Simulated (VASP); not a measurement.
# Ni (Fm-3m) in VASP: single point with PBE

Aim: the single point of Ni with PBE.

Everything below comes from runs of VASP 6.6.1. Logs are shortened: lines on timing, memory, paths and dates and some standing lists are left out, and cuts for length are marked.

## 1. The cell of the first run

It takes space group Fm-3m (No. 225, cubic). Conventional cell: a = 3.552 Å, b = 3.552 Å, c = 3.552 Å, α = 90.00°, β = 90.00°, γ = 90.00°. Within 3.3 Å of Ni (site symmetry m-3m) lie 12 Ni at 2.51 Å.

## 2. Single point, PBE, collinear spin, ferromagnetic start

The input, INCAR:

```
PREC = Accurate
ENCUT = 600
EDIFF = 1E-6
ISMEAR = -1
SIGMA = 0.3
LREAL = F
LASPH = T
NELM = 200
ALGO = Normal
ISIF = 2
LWAVE = F
LCHARG = F
ISPIN = 2
MAGMOM = 2
LORBIT = 11
LMAXMIX = 4
GGA = PE
NBANDS = 15
GGA_COMPAT = F
```

The input, KPOINTS:

```
Automatic mesh
0
Gamma
  13 13 13
```

The input, POSCAR:

```
Ni
1.0
    0.0000000000      1.7760000000      1.7760000000
    1.7760000000      0.0000000000      1.7760000000
    1.7760000000      1.7760000000      0.0000000000
Ni
1
Direct
    0.0000000000      0.0000000000      0.0000000000
```

Potentials or basis: VASP PAW PBE potentials, release 64 (Ni).

Run with:

```sh
$ cat potpaw_PBE.64/Ni/POTCAR > POTCAR
$ mpirun -np 1 vasp_std > vasp.out
```

OUTCAR:

```text
PREC = Accurate
   ENCUT = 600
   EDIFF = 1E-6
   ISMEAR = -1
   LREAL = F
   LASPH = T
   NELM = 200
   ISIF = 2
   ISPIN = 2
   LORBIT = 11
   GGA = PE

 ion  position               nearest neighbor table
   1  0.000  0.000  0.000-

  LATTYP: Found a face centered cubic cell.
 ALAT       =     3.5520000000

  Lattice vectors:

 A1 = (   0.0000000000,   1.7760000000,   1.7760000000)
 A2 = (   1.7760000000,   0.0000000000,   1.7760000000)
 A3 = (   1.7760000000,   1.7760000000,   0.0000000000)

Analysis of symmetry for initial positions (statically):
=====================================================================
 Subroutine PRICEL returns:
 Original cell was already a primitive cell.

 Routine SETGRP: Setting up the symmetry group for a
 face centered cubic supercell.

 Subroutine GETGRP returns: Found 48 space group operations
 (whereof 48 operations were pure point group operations)
 out of a pool of 48 trial point group operations.

The static configuration has the point symmetry O_h .

Analysis of symmetry for dynamics (positions and initial velocities):
=====================================================================
 Subroutine PRICEL returns:
 Original cell was already a primitive cell.

 Routine SETGRP: Setting up the symmetry group for a
 face centered cubic supercell.

 Subroutine GETGRP returns: Found 48 space group operations
 (whereof 48 operations were pure point group operations)
 out of a pool of 48 trial point group operations.

The dynamic configuration has the point symmetry O_h .

Analysis of structural, dynamic, and magnetic symmetry:
=====================================================================
 Subroutine PRICEL returns:
 Original cell was already a primitive cell.

 Routine SETGRP: Setting up the symmetry group for a
 face centered cubic supercell.

 Subroutine GETGRP returns: Found 48 space group operations
 (whereof 48 operations were pure point group operations)
 out of a pool of 48 trial point group operations.

The overall configuration has the point symmetry O_h .

 Subroutine INISYM returns: Found 48 space group operations
 (whereof 48 operations are pure point group operations),
 and found     1 'primitive' translations

----------------------------------------------------------------------------------------

                                     Primitive cell

  volume of cell :      11.2036

  direct lattice vectors                    reciprocal lattice vectors
     0.000000000  1.776000000  1.776000000    -0.281531532  0.281531532  0.281531532
     1.776000000  0.000000000  1.776000000     0.281531532 -0.281531532  0.281531532
     1.776000000  1.776000000  0.000000000     0.281531532  0.281531532 -0.281531532

  length of vectors
     2.511643287  2.511643287  2.511643287     0.487626917  0.487626917  0.487626917

  position of ions in fractional coordinates (direct lattice)
     0.000000000  0.000000000  0.000000000

  ion indices of the primitive-cell ions
   primitive index   ion index
                 1           1

----------------------------------------------------------------------------------------

 KPOINTS: Automatic mesh

Automatic generation of k-mesh.
 Grid dimensions read from file:
 generate k-points for:   13   13   13

 Generating k-lattice:

  Cartesian coordinates                     Fractional coordinates (reciprocal lattice)
    -0.021656272  0.021656272  0.021656272     0.076923077  0.000000000  0.000000000
     0.021656272 -0.021656272  0.021656272     0.000000000  0.076923077  0.000000000
     0.021656272  0.021656272 -0.021656272     0.000000000  0.000000000  0.076923077

  Length of vectors
     0.037509763  0.037509763  0.037509763

  Shift w.r.t. Gamma in fractional coordinates (k-lattice)
     0.000000000  0.000000000  0.000000000

 Subroutine IBZKPT returns following result:
 ===========================================

 Found     84 irreducible k-points:

 Following reciprocal coordinates:
            Coordinates               Weight
  0.000000  0.000000  0.000000      1.000000
  0.076923  0.000000  0.000000      8.000000
  0.153846  0.000000  0.000000      8.000000
  0.230769  0.000000  0.000000      8.000000
  0.307692  0.000000  0.000000      8.000000
  0.384615  0.000000  0.000000      8.000000
[... 16 lines left out ...]
  0.384615  0.153846  0.000000     24.000000
  0.461538  0.153846  0.000000     24.000000
 [... further k-points ...]
   k-points           NKPTS =     84   k-points in BZ     NKDIM =     84   number of bands    NBANDS=     15
   number of dos      NEDOS =    301   number of ions     NIONS =      1
   total plane-waves  NPLWV =   8000
   dimension x,y,z NGX =    20 NGY =   20 NGZ =   20
   dimension x,y,z NGXF=    40 NGYF=   40 NGZF=   40
   ions per type =               1
   NGX,Y,Z   is equivalent  to a cutoff of  13.24, 13.24, 13.24 a.u.
   NGXF,Y,Z  is equivalent  to a cutoff of  26.48, 26.48, 26.48 a.u.
 SYSTEM =  unknown system
   PREC   = accura    normal or accurate (medium, high low for compatibility)
   ISTART =      0    job   : 0-new  1-cont  2-samecut
   ICHARG =      2    charge: 1-file 2-atom 10-const
   ISPIN  =      2    spin polarized calculation?
   LNONCOLLINEAR =      F non collinear calculations
   LSORBIT =      F    spin-orbit coupling
   LASPH  =      T    aspherical Exc in radial PAW
   ENCUT  =  600.0 eV  44.10 Ry    6.64 a.u.   5.02  5.02  5.02*2*pi/ulx,y,z
   NELM   =    200;   NELMIN=  2; NELMDL= -5     # of ELM steps
   EDIFF  = 0.1E-05   stopping-criterion for ELM
   LREAL  =      F    real-space projection
   EDIFFG = 0.1E-04   stopping-criterion for IOM
   NSW    =      0    number of steps for IOM
   IBRION =     -1    ionic relax: 0-MD 1-quasi-New 2-CG
   NFREE  =      0    steps in history (QN), initial steepest desc. (CG)
   ISIF   =      2    stress and relaxation
   ISYM   =      2    0-nonsym 1-usesym 2-fastsym
   POTIM  = 0.5000    time-step for ionic-motion
   TEBEG  =    0.0;   TEEND  =   0.0 temperature during run
   PSTRESS=    0.0 pullay stress
   NELECT =      10.0000    total number of electrons
   NUPDOWN=      -1.0000    fix difference up-down
   EMIN   =  10.00;   EMAX   =-10.00  energy-range for DOS
   EFERMI =   0.00;   METHOD = LEGACY
   ISMEAR =    -1;   SIGMA  =   0.30  broadening in eV -4-tet -1-fermi 0-gaus
   EFERMI_NEDOS =   21; number of points for ismear=-14 and -15
   IALGO  =     38    algorithm
   IMIX   =      4    mixing-type and parameters
     AMIX     =   0.40;   BMIX     =  1.00
     AMIX_MAG =   1.60;   BMIX_MAG =  1.00
  volume/ion in A,a.u.               =      11.20        75.61
  Fermi-wavevector in a.u.,A,eV,Ry     =   1.576238  2.978658 33.804044  2.484527
  Thomas-Fermi vector in A             =   2.677101
   LORBIT       =     11    0 simple, 1 ext, 2 COOP (PROOUT), +10 PAW based schemes
   GGA     = PE    functional components
   LHFCALC =     F    Hartree Fock is set to
   AEXX    =    0.0000 exact exchange contribution
   IVDW    =     0    specifies the selected vdW correction
   LEPSILON=     F    determine dielectric tensor
   LRPA    =     F    only Hartree local field effects (RPA)
 spin polarized calculation
  energy-cutoff  :      600.00
  volume of cell :       11.20
 maximum number of plane-waves:       383
   NGX =  9   NGY =  9   NGZ =  9

 number of electron      10.0000007 magnetization       0.0012188

 number of electron      10.0000007 magnetization      -0.0001444

 Free energy of the ion-electron system (eV)
  ---------------------------------------------------
  ext. energy  EPLUGINS =         0.00000000
  ---------------------------------------------------
  free energy    TOTEN  =        -5.71504642 eV

  energy without entropy =       -5.22956199  energy(sigma->0) =       -5.47230421

 E-fermi :   8.9681     XC(G=0): -13.0856

 val. band max:        8.9670903915   @ k =   0.3846   0.3077   0.0000
 cond. band min:       9.0044498575   @ k =   0.3846   0.2308   0.0000
 fundamental gap:      0.0373594660
 Fermi energy:         8.9680704974

 spin component 1

 k-point     1 :       0.0000    0.0000    0.0000
  band No.  band energies     occupation
      1       0.1418      1.00000
      2       6.9953      0.99861
      3       6.9953      0.99861
      4       6.9953      0.99861
      5       8.0346      0.95737
      6       8.0346      0.95737
      7      32.3623      0.00000
      8      36.0644      0.00000
      9      36.0644      0.00000
     10      36.0644      0.00000
     11      38.9758      0.00000
     12      38.9758      0.00000
     13      38.9758      0.00000
     14      41.8771      0.00000
     15      48.0167      0.00000
[... 397 lines left out ...]
 k-point    24 :       0.4615    0.1538    0.0000
  band No.  band energies     occupation
      1       4.8152      1.00000
      2       6.4708      0.99976
      3       6.9479      0.99881
      4       7.3318      0.99574
      5       8.7652      0.66293
      6       9.9887      0.03223
      7      16.7731      0.00000
      8      27.4604      0.00000
      9      29.0572      0.00000
     10      31.1766      0.00000
     11      41.0100      0.00000
     12      41.2255      0.00000
     13      44.0777      0.00000
     14      47.3712      0.00000
     15      55.6340      0.00000

 [... further k-points ...]

 spin component 2

 k-point     1 :       0.0000    0.0000    0.0000
  band No.  band energies     occupation
      1       0.1418      1.00000
      2       6.9951      0.99861
      3       6.9951      0.99861
      4       6.9951      0.99861
      5       8.0344      0.95739
      6       8.0344      0.95739
      7      32.3623      0.00000
      8      36.0644      0.00000
      9      36.0644      0.00000
     10      36.0644      0.00000
     11      38.9758      0.00000
     12      38.9758      0.00000
     13      38.9758      0.00000
     14      41.8770      0.00000
     15      48.0166      0.00000
[... 397 lines left out ...]
 k-point    24 :       0.4615    0.1538    0.0000
  band No.  band energies     occupation
      1       4.8151      1.00000
      2       6.4706      0.99976
      3       6.9478      0.99881
      4       7.3316      0.99574
      5       8.7650      0.66306
      6       9.9886      0.03224
      7      16.7730      0.00000
      8      27.4604      0.00000
      9      29.0572      0.00000
     10      31.1766      0.00000
     11      41.0100      0.00000
     12      41.2255      0.00000
     13      44.0777      0.00000
     14      47.3711      0.00000
     15      55.6337      0.00000

 [... further k-points ...]

------------------------ aborting loop because EDIFF is reached ----------------------------------------

  FORCE on cell =-STRESS in cart. coord.  units (eV):
  Direction    XX          YY          ZZ          XY          YZ          ZX
  --------------------------------------------------------------------------------------
  -------------------------------------------------------------------------------------
  Total       -0.2167965     -0.2167965     -0.2167965      0.0000000      0.0000000      0.0000000
  in kB      -31.0030206    -31.0030206    -31.0030206      0.0000000      0.0000000      0.0000000
  external PRESSURE =     -31.0030206 kB  Pullay stress =       0.0000000 kB

 VOLUME and BASIS-vectors are now :
 -----------------------------------------------------------------------------
  energy-cutoff  :      600.00
  volume of cell :       11.20
      direct lattice vectors                 reciprocal lattice vectors
     0.000000000  1.776000000  1.776000000    -0.281531532  0.281531532  0.281531532
     1.776000000  0.000000000  1.776000000     0.281531532 -0.281531532  0.281531532
     1.776000000  1.776000000  0.000000000     0.281531532  0.281531532 -0.281531532

 POSITION                                       TOTAL-FORCE (eV/Angst)
 -----------------------------------------------------------------------------------
      0.00000      0.00000      0.00000        -0.000000     -0.000000      0.000000
 -----------------------------------------------------------------------------------
    total drift:                                0.000000      0.000000      0.000000

  FREE ENERGIE OF THE ION-ELECTRON SYSTEM (eV)
  ---------------------------------------------------
  free  energy   TOTEN  =        -5.7150464220 eV

  energy  without entropy=       -5.2295619922  energy(sigma->0) =       -5.47230421

 total charge

# of ion       s       p       d       tot
------------------------------------------
    1        0.486   0.473   8.301   9.260

 magnetization (x)

# of ion       s       p       d       tot
------------------------------------------
    1        0.000   0.000  -0.000  -0.000
```

Run time: 47 s. Hardware: 1 thread of Intel Xeon 8481C, shared host; peak memory 0.15 GiB.

Results:

```
Free energy                                           : -5.7150 eV
Pressure                                              : -3.1 GPa
Band gap on the k mesh                                : zero (filled and empty bands overlap)
Net moment                                            : 0.00 μB per cell
Valence electrons inside the program's atomic spheres : Ni 9.26
```

Caveat: the cell stands under tension; so wide a smearing shifts energies and pressures; the moments typed at the start vanished in this run.

The gap in the log of VASP goes by the Fermi energy; the results here count the filled bands.